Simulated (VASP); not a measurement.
Wanted: the native input for a VASP 6.6.1 run.

| Property | Result |
| --- | --- |
| Task | single point |
| Functional | PBE |
| Potentials or basis | VASP PAW PBE potentials, release 64 (Zr_sv, Nb_sv, Ge_d) |
| Cutoff | 500 eV |
| k mesh | 6 × 6 × 6 |
| Occupations | gaussian, width 0.1 eV |
| Spin | collinear spin |
| Starting moments | [1.0, 1.0, 0.0, 0.0] μB |
| Dipole correction | no |
| Further INCAR settings | ALGO = Normal; EDIFF = 1e-06; NBANDS = 38 |

The structure of ZrNbGe2 lies in POSCAR:

```
ZrNbGe2
1.0
    1.8774747809      1.0839605701      6.3181280402
   -1.8774747809      1.0839605701      6.3181280402
    0.0000000000     -2.1679211403      6.3181280402
Zr Nb Ge
1 1 2
Direct
    0.0000000000      0.0000000000      0.0000000000
    0.5000000000      0.5000000000      0.5000000000
    0.2464730394      0.2464730394      0.2464730394
    0.7535269606      0.7535269606      0.7535269606
```

The cell was generated, and may not be a known phase.

These files were run (other wordings do the same):

INCAR

```
PREC     = Accurate       # precision mode
ENCUT    = 500            # plane-wave cutoff, eV
EDIFF    = 1E-6           # SCF threshold, eV
ISMEAR   = 0              # smearing method
SIGMA    = 0.1            # smearing width, eV
LREAL    = F              # projectors in reciprocal space
LASPH    = T              # aspherical terms in the spheres
NELM     = 200            # most SCF steps
ALGO     = Normal         # electronic algorithm
ISIF     = 2              # what is computed and relaxed
LWAVE    = F              # write WAVECAR
LCHARG   = T              # write CHGCAR
ISPIN    = 2              # spin polarisation
MAGMOM   = 1 1 0 0        # initial moments
LORBIT   = 11             # projections on sites
LMAXMIX  = 4              # l up to which the mixer works
GGA      = PE             # functional
LELF     = T              # ELF
LVHAR    = T            
NBANDS   = 38             # bands
GGA_COMPAT= F
```

KPOINTS

```
Automatic mesh
0
Gamma
  6 6 6
```

Potentials or basis: VASP PAW PBE potentials, release 64 (Zr_sv, Nb_sv, Ge_d).

Command:

```sh
$ cat potpaw_PBE.64/Zr_sv/POTCAR potpaw_PBE.64/Nb_sv/POTCAR potpaw_PBE.64/Ge_d/POTCAR > POTCAR
$ mpirun -np 1 vasp_std > vasp.out
```

It gave:

The pressure is 0.0 GPa, the largest force is 0.029 eV/Å and the net moment is 0.01 μB per cell. The valence electrons inside the program's atomic spheres are Zr 9.79; Nb 10.60; Ge 12.56.

Wall time 16 min on 1 thread of AMD EPYC 9755 128-Core Processor (shared host), peak memory 0.47 GiB.
